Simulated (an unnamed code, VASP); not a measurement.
## SrSbAu3: VASP beside the unnamed code

Contents of INCAR:

```
  PREC = Accurate
  ENCUT = 540
  EDIFF = 1E-6
  ISMEAR = -5
  SIGMA = 0.1
  LREAL = F
  LASPH = T
  NELM = 120
  ALGO = Normal
  ISIF = 2
  LWAVE = F
  LCHARG = F
  GGA = PE
  NBANDS = 93
  GGA_COMPAT = F
```

The input KPOINTS:

```
Automatic mesh
0
Gamma
  3 3 3
```

The input POSCAR:

```
SrSbAu3
1.0
    6.4302450000      0.0000000000      0.0000000000
    0.0000000000      6.4302450000      0.0000000000
    0.0000000000      0.0000000000      5.6702220000
Au Sb Sr
6 2 2
Direct
    0.0000000000      0.5000000000      0.5000000000
    0.0000000000      0.0000000000      0.5000000000
    0.5000000000      0.0000000000      0.5000000000
    0.5000000000      0.5000000000      0.5000000000
    0.2500000000      0.2500000000      0.8197500000
    0.7500000000      0.7500000000      0.1802500000
    0.2500000000      0.2500000000      0.2656000000
    0.7500000000      0.7500000000      0.7344000000
    0.2500000000      0.7500000000      0.0000000000
    0.7500000000      0.2500000000      0.0000000000
```

Input for the unnamed code:

```yaml
crystal:
  lattice:
    - [6.430245, 0.0, 0.0]
    - [0.0, 6.430245, 0.0]
    - [0.0, 0.0, 5.670222]
  atoms:
    - { symbol: Au, position: [0.0, 0.5, 0.5] }
    - { symbol: Au, position: [0.0, 0.0, 0.5] }
    - { symbol: Au, position: [0.5, 0.0, 0.5] }
    - { symbol: Au, position: [0.5, 0.5, 0.5] }
    - { symbol: Au, position: [0.25, 0.25, 0.81975] }
    - { symbol: Au, position: [0.75, 0.75, 0.18025] }
    - { symbol: Sb, position: [0.25, 0.25, 0.2656] }
    - { symbol: Sb, position: [0.75, 0.75, 0.7344] }
    - { symbol: Sr, position: [0.25, 0.75, 0.0] }
    - { symbol: Sr, position: [0.75, 0.25, 0.0] }
  symmetry: { tolerance: 0.0003 }
kpoints:
  mp_grid: { grid: [3, 3, 3], shift: [0, 0, 0] }
magnetization:
  spin_polarized: false
scf:
  occupations: { method: tetrahedron }
hamiltonian:
  pseudopotentials: { kind: paw }
  xc: pbe
basis:
  ecutwfc: 420
output:
  forces: true
  stress: true
  eigenvalues: true
```

Alike in both runs: task single point; functional PBE; k mesh 3 × 3 × 3; occupations tetrahedron; no spin polarisation.

```csv
,VASP,unnamed code
version,VASP 6.6.1,unnamed code
potentials or method,"VASP PAW PBE potentials, release 64 (Au_sv_GW, Sb_d_GW, Sr_sv)",PAW plane waves
plane-wave cutoff (eV),540,420
valence electrons in the cell,164,164
```

```tsv
	VASP	unnamed code	unnamed code less VASP
gap on the k mesh at the Fermi level (eV)	none	none	-
pressure (GPa)	6.0	6.1	+0.09
traceless stress, the component that is largest in VASP (GPa)	2.01	1.57	-0.448
rms of the force components (eV/Å)	0.288	0.287	-0.0001
```

Atom by atom the forces differ by 0.013 eV/Å (rms over components). A gap of «none» marks a metal or a gap that the smearing closes. The unnamed code's warnings: band table not solved further, tetrahedron derivatives may miss energy slope.

The k mesh is coarse, so the values compare programs but aren't converged. Spin-orbit coupling is off throughout.
